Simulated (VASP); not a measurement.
# CuNi3 (P-6m2) in VASP: single point with PBE

Aim: the single point of CuNi3 with PBE.

Program: VASP 6.6.1. These are calculated values, not measurements. Logs are shortened: lines on timing, memory, paths and dates and some standing lists are left out, and cuts for length are marked.

## (1) The cell of the first run

It takes space group P-6m2 (No. 187, hexagonal). Conventional cell: a = 2.496 Å, b = 2.496 Å, c = 8.267 Å, α = 90.00°, β = 90.00°, γ = 120.00°. Within 3.3 Å of Cu (site symmetry -6m2) lie 6 Cu at 2.50 Å and 6 Ni at 2.55 Å. Ni (site symmetry -6m2) has 12 Ni at 2.49 to 2.50 Å within 3.3 Å. Within 3.3 Å of Ni (site symmetry 3m) lie 9 Ni at 2.49 to 2.50 Å and 3 Cu at 2.55 Å.

## (2) Single point, PBE, collinear spin, ferromagnetic start

INCAR reads:

```
ALGO     = Normal         # electronic algorithm
EDIFF    = 1E-6           # SCF threshold, eV
ENCUT    = 600            # plane-wave cutoff, eV
GGA      = PE             # functional
GGA_COMPAT= False        
ISIF     = 2              # what is computed and relaxed
ISMEAR   = 0              # smearing method
ISPIN    = 2              # spin polarisation
LASPH    = True           # aspherical terms in the spheres
LCHARG   = False          # write CHGCAR
LMAXMIX  = 4              # l up to which the mixer works
LORBIT   = 11             # projections on sites
LREAL    = False          # projectors in reciprocal space
LWAVE    = False          # write WAVECAR
MAGMOM   = 0 2 2 2        # initial moments
NBANDS   = 32             # bands
NELM     = 200            # most SCF steps
PREC     = Accurate       # precision mode
SIGMA    = 0.1            # smearing width, eV
```

KPOINTS reads:

```
k-points
0
Gamma
  6 6 2
```

POSCAR reads:

```
CuNi3
1.0
    2.4955681515      0.0000000000      0.0000000000
   -1.2477840758      2.1612254161      0.0000000000
    0.0000000000      0.0000000000      8.2674349963
Cu Ni
1 3
Direct
    0.3333333333      0.6666666667      0.0000000000
    0.3333333333      0.6666666667      0.5000000000
    0.6666666667      0.3333333333      0.2549716209
    0.6666666667      0.3333333333      0.7450283791
```

Potentials or basis: VASP PAW PBE potentials, release 64 (Cu, Ni).

On the command line:

```console
cat potpaw_PBE.64/Cu/POTCAR potpaw_PBE.64/Ni/POTCAR > POTCAR
mpirun -np 1 vasp_std > vasp.out
```

OUTCAR:

```text
EDIFF = 1E-6
   ENCUT = 600
   GGA = PE
   ISIF = 2
   ISMEAR = 0
   ISPIN = 2
   LASPH = True
   LORBIT = 11
   LREAL = False
   NELM = 200
   PREC = Accurate

 ion  position               nearest neighbor table
   1  0.333  0.667  0.000-   3 2.55   4 2.55   3 2.55   4 2.55   3 2.55   4 2.55
   2  0.333  0.667  0.500-   3 2.49   4 2.49   3 2.49   4 2.49   3 2.49   4 2.49
   3  0.667  0.333  0.255-   2 2.49   2 2.49   2 2.49   1 2.55   1 2.55   1 2.55
   4  0.667  0.333  0.745-   2 2.49   2 2.49   2 2.49   1 2.55   1 2.55   1 2.55

  LATTYP: Found a hexagonal cell.
 ALAT       =     2.4955681515
 C/A-ratio  =     3.3128468126

  Lattice vectors:

 A1 = (   2.4955681515,   0.0000000000,   0.0000000000)
 A2 = (  -1.2477840758,   2.1612254161,   0.0000000000)
 A3 = (   0.0000000000,   0.0000000000,   8.2674349963)

Analysis of symmetry for initial positions (statically):
=====================================================================
 Subroutine PRICEL returns:
 Original cell was already a primitive cell.

 Routine SETGRP: Setting up the symmetry group for a
 hexagonal supercell.

 Subroutine GETGRP returns: Found 12 space group operations
 (whereof 12 operations were pure point group operations)
 out of a pool of 24 trial point group operations.

The static configuration has the point symmetry D_3h.

Analysis of symmetry for dynamics (positions and initial velocities):
=====================================================================
 Subroutine PRICEL returns:
 Original cell was already a primitive cell.

 Routine SETGRP: Setting up the symmetry group for a
 hexagonal supercell.

 Subroutine GETGRP returns: Found 12 space group operations
 (whereof 12 operations were pure point group operations)
 out of a pool of 24 trial point group operations.

The dynamic configuration has the point symmetry D_3h.

Analysis of structural, dynamic, and magnetic symmetry:
=====================================================================
 Subroutine PRICEL returns:
 Original cell was already a primitive cell.

 Routine SETGRP: Setting up the symmetry group for a
 hexagonal supercell.
[... 117 lines left out ...]
     AMIX     =   0.40;   BMIX     =  1.00
     AMIX_MAG =   1.60;   BMIX_MAG =  1.00
  volume/ion in A,a.u.               =      11.15        75.23
  Fermi-wavevector in a.u.,A,eV,Ry     =   1.591925  3.008303 34.480240  2.534226
  Thomas-Fermi vector in A             =   2.690390
   LORBIT       =     11    0 simple, 1 ext, 2 COOP (PROOUT), +10 PAW based schemes
   GGA     = PE    functional components
   LHFCALC =     F    Hartree Fock is set to
   AEXX    =    0.0000 exact exchange contribution
   IVDW    =     0    specifies the selected vdW correction
   LEPSILON=     F    determine dielectric tensor
   LRPA    =     F    only Hartree local field effects (RPA)
 spin polarized calculation
 Gauss-broadening in eV      SIGMA  =   0.10
  energy-cutoff  :      600.00
  volume of cell :       44.59
 maximum number of plane-waves:      1503
 NGX is ok and might be reduce to    20
   NGX =  9   NGY =  9   NGZ = 33

 number of electron      40.9999994 magnetization       1.7153772

 Free energy of the ion-electron system (eV)
  ---------------------------------------------------
  ext. energy  EPLUGINS =         0.00000000
  ---------------------------------------------------
  free energy    TOTEN  =       -20.06505182 eV

  energy without entropy =      -20.03882431  energy(sigma->0) =      -20.05193807

 E-fermi :   8.7417     XC(G=0): -13.0948

 val. band max:        8.7175574797   @ k =   0.3333   0.3333   0.0000
 cond. band min:       8.7477859020   @ k =   0.1667   0.1667   0.5000
 fundamental gap:      0.0302284223
 Fermi energy:         8.7417265364

 spin component 1

 k-point     1 :       0.0000    0.0000    0.0000
  band No.  band energies     occupation
      1      -0.2400      1.00000
      2       1.7891      1.00000
      3       2.0798      1.00000
      4       3.9943      1.00000
      5       5.7156      1.00000
      6       5.9341      1.00000
[... 479 lines left out ...]
     31      18.8759      0.00000
     32      19.0350      0.00000
 Fermi energy:         8.7417265364

 spin component 2

 k-point     1 :       0.0000    0.0000    0.0000
  band No.  band energies     occupation
      1      -0.2603      1.00000
      2       1.7754      1.00000
      3       2.0758      1.00000
      4       4.2012      1.00000
      5       5.9176      1.00000
      6       5.9427      1.00000
[... 479 lines left out ...]
     31      19.0313      0.00000
     32      19.2028      0.00000

------------------------ aborting loop because EDIFF is reached ----------------------------------------

  FORCE on cell =-STRESS in cart. coord.  units (eV):
  Direction    XX          YY          ZZ          XY          YZ          ZX
  --------------------------------------------------------------------------------------
  -------------------------------------------------------------------------------------
  Total       -0.0046729     -0.0046729      0.0491820      0.0000000      0.0000000     -0.0000000
  in kB       -0.1679012     -0.1679012      1.7671629      0.0000000      0.0000000     -0.0000000
  external PRESSURE =       0.4771202 kB  Pullay stress =       0.0000000 kB

 VOLUME and BASIS-vectors are now :
 -----------------------------------------------------------------------------
  energy-cutoff  :      600.00
  volume of cell :       44.59
      direct lattice vectors                 reciprocal lattice vectors
     2.495568152  0.000000000  0.000000000     0.400710355  0.231350231  0.000000000
    -1.247784076  2.161225416  0.000000000     0.000000000  0.462700463  0.000000000
     0.000000000  0.000000000  8.267434996     0.000000000  0.000000000  0.120956500

 POSITION                                       TOTAL-FORCE (eV/Angst)
 -----------------------------------------------------------------------------------
     -0.00000      1.44082      0.00000         0.000000     -0.000000      0.000000
     -0.00000      1.44082      4.13372        -0.000000     -0.000000      0.000000
      1.24778      0.72041      2.10796        -0.000000     -0.000000      0.014925
      1.24778      0.72041      6.15947        -0.000000      0.000000     -0.014925
 -----------------------------------------------------------------------------------
    total drift:                               -0.000003      0.000002     -0.000000

  FREE ENERGIE OF THE ION-ELECTRON SYSTEM (eV)
  ---------------------------------------------------
  free  energy   TOTEN  =       -20.0650518248 eV

  energy  without entropy=      -20.0388243076  energy(sigma->0) =      -20.05193807

 total charge

# of ion       s       p       d       tot
------------------------------------------
    1        0.457   0.410   9.173  10.040
    2        0.494   0.493   8.305   9.292
    3        0.486   0.468   8.331   9.284
    4        0.486   0.468   8.331   9.284
--------------------------------------------------
tot          1.923   1.838  34.139  37.900

 magnetization (x)

# of ion       s       p       d       tot
------------------------------------------
    1       -0.001  -0.011   0.014   0.002
    2       -0.004  -0.020   0.730   0.706
    3       -0.002  -0.017   0.541   0.522
    4       -0.002  -0.017   0.541   0.522
--------------------------------------------------
tot         -0.009  -0.065   1.825   1.752
```

Wall time 60 s (1 thread of Intel Xeon Platinum 8488C (Sapphire Rapids), shared host); peak memory 0.2 GiB.

What came out:

| Quantity | Value |
| --- | --- |
| Free energy | -20.0651 eV |
| Pressure | 0.0 GPa |
| Largest force | 0.015 eV/Å |
| Net moment | 1.72 μB per cell |
| Site moments | Cu +0.00; Ni +0.71, +0.52 μB |
| Valence electrons inside the program's atomic spheres | Cu 10.04; Ni 9.29, 9.28 |

Forces in eV/Å, atoms in the order of the input:
```
Cu   0.000  0.000  0.000
Ni   0.000  0.000  0.000
Ni   0.000  0.000  0.015
Ni   0.000  0.000 -0.015
```

Caveat: the k points lie up to 0.48 Å⁻¹ apart.
